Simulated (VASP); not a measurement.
# Bi (P2_1/m) in VASP: single point with r2SCAN

Aim: the single point of Bi with r2SCAN.

Everything below comes from runs of VASP 6.6.1. Logs are shortened: lines on timing, memory, paths and dates and some standing lists are left out, and cuts for length are marked.

**1. The cell of the first run**

It takes space group P2_1/m (No. 11, monoclinic). The conventional cell has a = 4.658 Å, b = 4.526 Å, c = 6.521 Å, α = 90.00°, β = 93.04°, γ = 90.00°. Bi (site symmetry m) has 6 Bi at 3.24 to 3.26 Å within 4.3 Å. Bi (site symmetry m) has 6 Bi at 3.24 to 3.26 Å within 4.3 Å.

**2. Single point, r2SCAN**

POSCAR

```
Bi
1.0
    4.6584121839      0.0000000000      0.0000000000
    0.0000000000      4.5263885800      0.0000000000
   -0.3459734563      0.0000000000      6.5119480672
Bi
4
Direct
    0.7501123100      0.7500000000      0.7511196700
    0.2498876900      0.2500000000      0.2488803300
    0.7486250800      0.7500000000      0.2512666200
    0.2513749200      0.2500000000      0.7487333800
```

INCAR.step1

```
SYSTEM = Bi
PREC     = Accurate       ! precision mode
ENCUT    = 550            ! plane-wave cutoff, eV
ISMEAR   = 0              ! smearing method
SIGMA    = 0.1            ! smearing width, eV
LREAL    = .False.        ! projectors in reciprocal space
LASPH    = .True.         ! aspherical terms in the spheres
NELM     = 120            ! most SCF steps
NBANDS   = 38             ! bands
GGA      = PE             ! functional
ALGO     = Normal         ! electronic algorithm
EDIFF    = 1E-5           ! SCF threshold, eV
LWAVE    = .True.         ! write WAVECAR
LCHARG   = .False.        ! write CHGCAR
GGA_COMPAT= .False.
```

INCAR.step2

```
SYSTEM = Bi
PREC     = Accurate       ! precision mode
ENCUT    = 550            ! plane-wave cutoff, eV
EDIFF    = 1E-6           ! SCF threshold, eV
ISMEAR   = 0              ! smearing method
SIGMA    = 0.1            ! smearing width, eV
LREAL    = .False.        ! projectors in reciprocal space
LASPH    = .True.         ! aspherical terms in the spheres
NELM     = 120            ! most SCF steps
ALGO     = Normal         ! electronic algorithm
ISIF     = 2              ! what is computed and relaxed
LWAVE    = .False.        ! write WAVECAR
LCHARG   = .False.        ! write CHGCAR
METAGGA  = R2SCAN         ! meta-GGA
LMIXTAU  = .True.       
NBANDS   = 38             ! bands
ISTART   = 1            
GGA_COMPAT= .False.
```

KPOINTS

```
regular mesh
0
Gamma
  4 4 4
  0 0 0
```

Potentials or basis: VASP PAW PBE potentials, release 64 (Bi_d).

The run is started by

```bash
cat potpaw_PBE.64/Bi_d/POTCAR > POTCAR
cp INCAR.step1 INCAR
mpirun -np 1 vasp_std > vasp.out
cp INCAR.step2 INCAR
mpirun -np 1 vasp_std > vasp.out
```

OUTCAR:

```text
SYSTEM = Bi
   PREC = Accurate
   ENCUT = 550
   EDIFF = 1E-6
   ISMEAR = 0
   LREAL = .False.
   LASPH = .True.
   NELM = 120
   ISIF = 2
   METAGGA = R2SCAN
   ISTART = 1

 ion  position               nearest neighbor table
   1  0.750  0.750  0.751-   4 3.24   4 3.24   4 3.25   4 3.25   3 3.26   3 3.26
   2  0.250  0.250  0.249-   3 3.24   3 3.24   3 3.25   3 3.25   4 3.26   4 3.26
   3  0.749  0.750  0.251-   2 3.24   2 3.24   2 3.25   2 3.25   1 3.26   1 3.26
   4  0.251  0.250  0.749-   1 3.24   1 3.24   1 3.25   1 3.25   2 3.26   2 3.26

  LATTYP: Found a simple monoclinic cell.
 ALAT       =     4.6584121839
 B/A-ratio  =     0.9716590978
 C/A-ratio  =     1.3998615729
 COS(beta)  =    -0.0530542006

  Lattice vectors:

 A1 = (   4.6584121839,   0.0000000000,   0.0000000000)
 A2 = (   0.0000000000,   4.5263885800,   0.0000000000)
 A3 = (  -0.3459734563,   0.0000000000,   6.5119480672)

Analysis of symmetry for initial positions (statically):
=====================================================================
 Subroutine PRICEL returns:
 Original cell was already a primitive cell.

 Routine SETGRP: Setting up the symmetry group for a
 simple monoclinic supercell.

 Subroutine GETGRP returns: Found  4 space group operations
 (whereof  2 operations were pure point group operations)
 out of a pool of  4 trial point group operations.

The static configuration has the point symmetry S_2 .
 The point group associated with its full space group is C_2h.

Analysis of symmetry for dynamics (positions and initial velocities):
=====================================================================
 Subroutine PRICEL returns:
 Original cell was already a primitive cell.

 Routine SETGRP: Setting up the symmetry group for a
 simple monoclinic supercell.

 Subroutine GETGRP returns: Found  4 space group operations
 (whereof  2 operations were pure point group operations)
 out of a pool of  4 trial point group operations.

The dynamic configuration has the point symmetry S_2 .
 The point group associated with its full space group is C_2h.

 Subroutine INISYM returns: Found  4 space group operations
 (whereof  2 operations are pure point group operations),
 and found     1 'primitive' translations

----------------------------------------------------------------------------------------

                                     Primitive cell

  volume of cell :     137.3095

  direct lattice vectors                    reciprocal lattice vectors
     4.658412184  0.000000000  0.000000000     0.214665418  0.000000000  0.011404965
     0.000000000  4.526388580  0.000000000     0.000000000  0.220926680  0.000000000
    -0.345973456  0.000000000  6.511948067     0.000000000  0.000000000  0.153563878

  length of vectors
     4.658412184  4.526388580  6.521132207     0.214968172  0.220926680  0.153563878

  position of ions in fractional coordinates (direct lattice)
     0.750112310  0.750000000  0.751119670
     0.249887690  0.250000000  0.248880330
     0.748625080  0.750000000  0.251266620
     0.251374920  0.250000000  0.748733380

  ion indices of the primitive-cell ions
   primitive index   ion index
                 1           1
                 2           2
                 3           3
                 4           4

----------------------------------------------------------------------------------------

 KPOINTS: regular mesh

Automatic generation of k-mesh.
 Grid dimensions read from file:
 generate k-points for:    4    4    4

 Generating k-lattice:

  Cartesian coordinates                     Fractional coordinates (reciprocal lattice)
     0.053666355  0.000000000  0.002851241     0.250000000  0.000000000  0.000000000
     0.000000000  0.055231670  0.000000000     0.000000000  0.250000000  0.000000000
     0.000000000  0.000000000  0.038390970     0.000000000  0.000000000  0.250000000

  Length of vectors
     0.053742043  0.055231670  0.038390970

  Shift w.r.t. Gamma in fractional coordinates (k-lattice)
     0.000000000  0.000000000  0.000000000

 Subroutine IBZKPT returns following result:
 ===========================================

 Found     30 irreducible k-points:

 Following reciprocal coordinates:
            Coordinates               Weight
  0.000000  0.000000  0.000000      1.000000
  0.250000  0.000000 -0.000000      2.000000
  0.500000  0.000000 -0.000000      1.000000
  0.000000  0.250000  0.000000      2.000000
  0.250000  0.250000 -0.000000      4.000000
  0.500000  0.250000 -0.000000      2.000000
[... 16 lines left out ...]
  0.250000  0.000000  0.500000      2.000000
  0.500000  0.000000  0.500000      1.000000
 [... further k-points ...]
   k-points           NKPTS =     30   k-points in BZ     NKDIM =     30   number of bands    NBANDS=     38
   number of dos      NEDOS =    301   number of ions     NIONS =      4
   total plane-waves  NPLWV =  64800
   dimension x,y,z NGX =    36 NGY =   36 NGZ =   50
   dimension x,y,z NGXF=    72 NGYF=   72 NGZF=  100
   ions per type =               4
   NGX,Y,Z   is equivalent  to a cutoff of  12.85, 13.22, 12.75 a.u.
   NGXF,Y,Z  is equivalent  to a cutoff of  25.69, 26.44, 25.49 a.u.
 SYSTEM =  Bi
   PREC   = accura    normal or accurate (medium, high low for compatibility)
   ISTART =      1    job   : 0-new  1-cont  2-samecut
   ICHARG =      0    charge: 1-file 2-atom 10-const
   ISPIN  =      1    spin polarized calculation?
   LNONCOLLINEAR =      F non collinear calculations
   LSORBIT =      F    spin-orbit coupling
   LASPH  =      T    aspherical Exc in radial PAW
   ENCUT  =  550.0 eV  40.42 Ry    6.36 a.u.   8.91  8.66 12.47*2*pi/ulx,y,z
   NELM   =    120;   NELMIN=  2; NELMDL=  0     # of ELM steps
   EDIFF  = 0.1E-05   stopping-criterion for ELM
   LREAL  =      F    real-space projection
   EDIFFG = 0.1E-04   stopping-criterion for IOM
   NSW    =      0    number of steps for IOM
   IBRION =     -1    ionic relax: 0-MD 1-quasi-New 2-CG
   NFREE  =      0    steps in history (QN), initial steepest desc. (CG)
   ISIF   =      2    stress and relaxation
   ISYM   =      2    0-nonsym 1-usesym 2-fastsym
   POTIM  = 0.5000    time-step for ionic-motion
   TEBEG  =    0.0;   TEEND  =   0.0 temperature during run
   PSTRESS=    0.0 pullay stress
   NELECT =      60.0000    total number of electrons
   NUPDOWN=      -1.0000    fix difference up-down
   EMIN   =  10.00;   EMAX   =-10.00  energy-range for DOS
   EFERMI =   0.00;   METHOD = LEGACY
   ISMEAR =     0;   SIGMA  =   0.10  broadening in eV -4-tet -1-fermi 0-gaus
   EFERMI_NEDOS =   21; number of points for ismear=-14 and -15
   IALGO  =     38    algorithm
   IMIX   =      4    mixing-type and parameters
     AMIX     =   0.40;   BMIX     =  1.00
     AMIX_MAG =   1.60;   BMIX_MAG =  1.00
  volume/ion in A,a.u.               =      34.33       231.65
  Fermi-wavevector in a.u.,A,eV,Ry     =   1.242296  2.347599 20.997856  1.543299
  Thomas-Fermi vector in A             =   2.376656
   LORBIT       =      0    0 simple, 1 ext, 2 COOP (PROOUT), +10 PAW based schemes
   METAGGA = R2SCAN    functional components
   LHFCALC =     F    Hartree Fock is set to
   AEXX    =    0.0000 exact exchange contribution
   IVDW    =     0    specifies the selected vdW correction
   LEPSILON=     F    determine dielectric tensor
   LRPA    =     F    only Hartree local field effects (RPA)
 non-spin polarized calculation
 Gauss-broadening in eV      SIGMA  =   0.10
  energy-cutoff  :      550.00
  volume of cell :      137.31
 maximum number of plane-waves:      4044
   NGX = 17   NGY = 17   NGZ = 25

 number of electron      59.9999995 magnetization

 Free energy of the ion-electron system (eV)
  ---------------------------------------------------
  ext. energy  EPLUGINS =         0.00000000
  ---------------------------------------------------
  free energy    TOTEN  =      -233.69323428 eV

  energy without entropy =     -233.67973405  energy(sigma->0) =     -233.68648417

 E-fermi :   6.4380     XC(G=0): -10.3970

 val. band max:        6.3844869517   @ k =   0.2500   0.5000   0.5000
 cond. band min:       6.4658074397   @ k =   0.5000   0.0000   0.5000
 fundamental gap:      0.0813204880
 Fermi energy:         6.4380398727

 k-point     1 :       0.0000    0.0000    0.0000
  band No.  band energies     occupation
      1     -17.1849      2.00000
      2     -17.1783      2.00000
      3     -17.1708      2.00000
      4     -17.0360      2.00000
      5     -17.0281      2.00000
      6     -17.0232      2.00000
[... 30 lines left out ...]
     37      11.9414      0.00000
     38      12.4990      0.00000

 k-point     2 :       0.2500    0.0000   -0.0000
  band No.  band energies     occupation
      1     -17.1537      2.00000
      2     -17.1175      2.00000
      3     -17.1044      2.00000
      4     -17.0443      2.00000
      5     -17.0095      2.00000
      6     -17.0020      2.00000
[... 30 lines left out ...]
     37      11.7882      0.00000
     38      12.8580      0.00000

 k-point     3 :       0.5000    0.0000   -0.0000
  band No.  band energies     occupation
      1     -17.0984      2.00000
      2     -17.0956      2.00000
      3     -16.9728      2.00000
      4     -16.9713      2.00000
      5     -16.9678      2.00000
      6     -16.9649      2.00000
[... 30 lines left out ...]
     37      12.7555      0.00000
     38      12.7695      0.00000

 k-point     4 :       0.0000    0.2500    0.0000
  band No.  band energies     occupation
      1     -17.1534      2.00000
      2     -17.1181      2.00000
      3     -17.1050      2.00000
      4     -17.0437      2.00000
      5     -17.0082      2.00000
      6     -17.0029      2.00000
[... 30 lines left out ...]
     37      11.7198      0.00000
     38      12.5341      0.00000
[... 703 lines left out ...]
      4     -17.0347      2.00000
      5     -17.0288      2.00000
      6     -17.0287      2.00000
[... 30 lines left out ...]
     37      10.7279      0.00000
     38      10.7352      0.00000

 k-point    23 :       0.2500    0.0000    0.5000
  band No.  band energies     occupation
      1     -17.1110      2.00000
      2     -17.1108      2.00000
      3     -17.0084      2.00000
      4     -17.0067      2.00000
      5     -16.9964      2.00000
      6     -16.9961      2.00000
[... 30 lines left out ...]
     37      11.6449      0.00000
     38      11.9725      0.00000

 k-point    24 :       0.5000    0.0000    0.5000
  band No.  band energies     occupation
      1     -16.9479      2.00000
      2     -16.9478      2.00000
      3     -16.9465      2.00000
      4     -16.9459      2.00000
      5     -16.9424      2.00000
      6     -16.9419      2.00000
[... 30 lines left out ...]
     37      15.1442      0.00000
     38      15.1489      0.00000

 [... further k-points ...]
[... 5 lines left out ...]
  --------------------------------------------------------------------------------------
  -------------------------------------------------------------------------------------
  Total       -0.4797465      0.4073370     -0.3167755      0.0000000      0.0000000     -0.0148435
  in kB       -5.5978556      4.7529552     -3.6962508      0.0000000      0.0000000     -0.1731996
  external PRESSURE =      -1.5137171 kB  Pullay stress =       0.0000000 kB

 VOLUME and BASIS-vectors are now :
 -----------------------------------------------------------------------------
  energy-cutoff  :      550.00
  volume of cell :      137.31
      direct lattice vectors                 reciprocal lattice vectors
     4.658412184  0.000000000  0.000000000     0.214665418  0.000000000  0.011404965
     0.000000000  4.526388580  0.000000000     0.000000000  0.220926680  0.000000000
    -0.345973456  0.000000000  6.511948067     0.000000000  0.000000000  0.153563878

 POSITION                                       TOTAL-FORCE (eV/Angst)
 -----------------------------------------------------------------------------------
      3.23446      3.39479      4.89125        -0.003306      0.000000     -0.000474
      1.07797      1.13160      1.62070         0.003306     -0.000000      0.000474
      3.40047      3.39479      1.63624        -0.007941      0.000000      0.015769
      0.91197      1.13160      4.87571         0.007941      0.000000     -0.015769
 -----------------------------------------------------------------------------------
    total drift:                                0.000000      0.000000      0.000000

  FREE ENERGIE OF THE ION-ELECTRON SYSTEM (eV)
  ---------------------------------------------------
  free  energy   TOTEN  =      -233.6932342804 eV

  energy  without entropy=     -233.6797340520  energy(sigma->0) =     -233.68648417
```

Wall time 13 min (1 thread of Oxide Virtual Turin-like, shared host); peak memory 0.28 GiB.

What came out:

| Quantity | Value |
| --- | --- |
| Free energy | -233.6932 eV |
| Pressure | -0.2 GPa |
| Largest force | 0.018 eV/Å |
| Band gap on the k mesh | zero (bands 30 and 31 overlap by 0.35 eV) |

Forces in eV/Å, atoms in the order of the input:
```
Bi  -0.003  0.000  0.000
Bi   0.003  0.000  0.000
Bi  -0.008  0.000  0.016
Bi   0.008  0.000 -0.016
```

Stress tensor (GPa, compression positive):
```
-0.56  0.00 -0.02
 0.00  0.48  0.00
-0.02  0.00 -0.37
```

Levels at points of the mesh, in eV from the Fermi level:
| k point | band 28 | band 29 | band 30 | band 31 | band 32 | band 33 |
| --- | --- | --- | --- | --- | --- | --- |
| (0.00, 0.00, 0.00) | -1.85 | -1.32 | -1.22 | 3.17 | 3.24 | 3.35 |
| (0.50, 0.00, 0.00) | -0.85 | -0.85 | -0.83 | 0.99 | 1.04 | 1.24 |
| (0.00, 0.50, 0.00) | -1.09 | -1.03 | -1.03 | 0.80 | 0.80 | 0.98 |
| (0.50, 0.50, 0.00) | -3.46 | -3.05 | -3.05 | 3.17 | 3.17 | 5.20 |
| (0.00, 0.00, 0.50) | -2.34 | -1.81 | -1.81 | 2.15 | 2.16 | 3.96 |
| (0.50, 0.00, 0.50) | -0.17 | -0.14 | -0.14 | 0.03 | 0.03 | 0.04 |
| (0.00, 0.50, 0.50) | -0.45 | -0.17 | -0.17 | -0.16 | -0.16 | -0.08 |
| (0.50, 0.50, 0.50) | -4.37 | 0.18 | 0.18 | 0.19 | 0.19 | 5.91 |

Caveat: the PAW data sets were made with another functional, which shifts forces and pressure a little; spin-orbit coupling is left out, which moves the levels of the heavy elements.

The gap in the log of VASP goes by the Fermi energy; the results here count the filled bands.